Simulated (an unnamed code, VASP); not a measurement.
Two plane-wave programs on Ta

File INCAR:

```
SYSTEM = Ta
PREC = Accurate
ENCUT = 520
EDIFF = 1E-6
ISMEAR = -1
SIGMA = 0.1
LREAL = .False.
LASPH = .True.
NELM = 60
ALGO = Normal
ISIF = 2
LWAVE = .False.
LCHARG = .False.
GGA = CA
NBANDS = 12
```

Contents of KPOINTS:

```
Automatic mesh
0
Gamma
  13 13 13
  0 0 0
```

Contents of POSCAR:

```
Ta
1.0
    2.7190727746      0.0000000000      0.0000000000
    0.0000000000      2.7190727746      0.0000000000
    0.0000000000      0.0000000000      2.7190727746
Ta
1
Direct
    0.0000000000      0.0000000000      0.0000000000
```

Input for the unnamed code:

```yaml
crystal:
  lattice:
    - [2.7190727746, 0.0, 0.0]
    - [0.0, 2.7190727746, 0.0]
    - [0.0, 0.0, 2.7190727746]
  atoms:
    - { symbol: Ta, position: [0.0, 0.0, 0.0] }
hamiltonian:
  xc: lda
  pseudopotentials:
    kind: paw
    paw:
      Ta: "pseudopotentials/Ta.paw"
basis:
  ecutwfc: 420
  fft_grid_basis: typed
kpoints:
  mp_grid: { grid: [13, 13, 13], shift: [0, 0, 0] }
magnetization:
  spin_polarized: false
scf:
  occupations: { method: fermi_dirac, width: 0.1 }
  lower_state_search: "off"
output:
  stress: true
```

Alike in both runs: task single point; functional LDA; k mesh 13 × 13 × 13; occupations fermi-dirac, width 0.1 eV; no spin polarisation.

|  | VASP | unnamed code |
| --- | --- | --- |
| version | VASP 6.6.1 | unnamed code |
| potentials or method | VASP PAW LDA potentials, release 64 (Ta_pv), cutoff 520 eV | plane waves (420 eV) with PAW, scalar-relativistic |
| valence electrons in the cell | 11 | 13 |

The unnamed code gave:

- pressure (GPa): -6.2

Q: What did VASP give for the same quantities?

A: Pressure (GPa): -5.6.

LDA's correlation is that of Perdew and Zunger in VASP and of Perdew and Wang (1992) in the unnamed code. VASP's potentials hold 11 valence electrons a cell and the unnamed code's 13, so a difference there can come from the potentials and not from the codes.

Spin-orbit coupling is off throughout.
